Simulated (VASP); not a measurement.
A run of VASP 6.6.1 is set up as follows.

INCAR

```
PREC = Accurate
ENCUT = 600
EDIFF = 1E-6
ISMEAR = 0
SIGMA = 0.52
LREAL = False
LASPH = True
NELM = 120
ALGO = Normal
ISIF = 2
LWAVE = False
LCHARG = False
GGA = PE
NBANDS = 16
GGA_COMPAT = False
```

Contents of KPOINTS:

```
Automatic mesh
0
Gamma
  6 6 6
```

File POSCAR:

```
VN
1.0
    0.0000000000      2.0624650000      2.0624650000
    2.0624650000      0.0000000000      2.0624650000
    2.0624650000      2.0624650000      0.0000000000
V N
1 1
Direct
    0.0000000000      0.0000000000      0.0000000000
    0.5000000000      0.5000000000      0.5000000000
```

Potentials or basis: VASP PAW PBE potentials, release 64 (V_sv, N).

Run with:

```sh
$ cat potpaw_PBE.64/V_sv/POTCAR potpaw_PBE.64/N/POTCAR > POTCAR
$ mpirun -np 1 vasp_std > vasp.out
```

**Question.** Estimate the band gap on the k mesh.

**Answer.** Zero (band 9 reaches 12.56 eV, above the bottom of band 10 at 10.43 eV).

**Question.** Predict the pressure.

**Answer.** 1.0 GPa.

Caveat: the k points lie up to 0.44 Å⁻¹ apart; the run has no spin polarisation. With open d or f shells a metallic result of PBE can be an artefact of self-interaction; +U or a hybrid may open a gap.

Run time: the PBE single point behind this (2 atoms in its input) needed 4.4 s of wall time on one MPI rank of Intel Xeon Platinum 8559C (Emerald Rapids). The host was shared with other jobs.
